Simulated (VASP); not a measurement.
A run of VASP 6.6.1:

File INCAR:

```
  PREC = Accurate
  ENCUT = 520
  EDIFF = 1E-6
  ISMEAR = -1
  SIGMA = 0.01
  LREAL = False
  LASPH = True
  NELM = 120
  ALGO = Normal
  ISIF = 2
  LWAVE = False
  LCHARG = False
  GGA = PE
  NBANDS = 102
  GGA_COMPAT = False
```

KPOINTS

```
regular mesh
0
Gamma
  1 1 1
```

The input POSCAR:

```
Hf8O15
1.0
   -0.8929106200      5.2124939800      5.2775973300
    4.2687115500      0.0000000000      5.2725637200
    5.1616221700      5.2124939800     -0.0050336100
Hf O
8 15
Direct
    0.4420153687      0.2684359660      0.0129335290
    0.9423095104      0.7663931873      0.5108481211
    0.0092683207      0.7817638180      0.9427940227
    0.5076872978      0.2810288246      0.4437927847
    0.0555387264      0.2362445079      0.4866134662
    0.5554749947      0.7322738522      0.9913989623
    0.4917577771      0.7180584403      0.5549707156
    0.9890995066      0.2169327759      0.0566005831
    0.1314712409      0.8430609995      0.6086468074
    0.5581880595      0.6167403537      0.2968000142
    0.1058246423      0.4203511306      0.1334325075
    0.6097030102      0.9151533782      0.6270900701
    0.3711646817      0.6536409930      0.8930281316
    0.8662474572      0.1578668559      0.3873669174
    0.3933732247      0.0881064097      0.3596750371
    0.8856578016      0.5838290455      0.8695057357
    0.3023320903      0.0333887890      0.0441492588
    0.8014131364      0.5238388515      0.5514496398
    0.0555845234      0.1214366279      0.7980381111
    0.1983011654      0.4758664726      0.4455094815
    0.6981681176      0.9811215519      0.9480240903
    0.4468212092      0.3840249566      0.6957839834
    0.9484082556      0.8802199021      0.1976258489
```

Potentials or basis: VASP PAW PBE potentials, release 64 (Hf_pv, O).

Run with:

```sh
$ cat potpaw_PBE.64/Hf_pv/POTCAR potpaw_PBE.64/O/POTCAR > POTCAR
$ mpirun -np 1 vasp_gam > vasp.out
```

Hardware: 1 thread of Intel(R) Xeon(R) 6975P-C (Granite Rapids), with other jobs on the host.

Problem. How long does it take, and how much memory?

Solution. Wall time 37 s on 1 thread of Intel(R) Xeon(R) 6975P-C (Granite Rapids) (shared host), peak memory 0.37 GiB. Counts: scf iterations 16, k points 1.
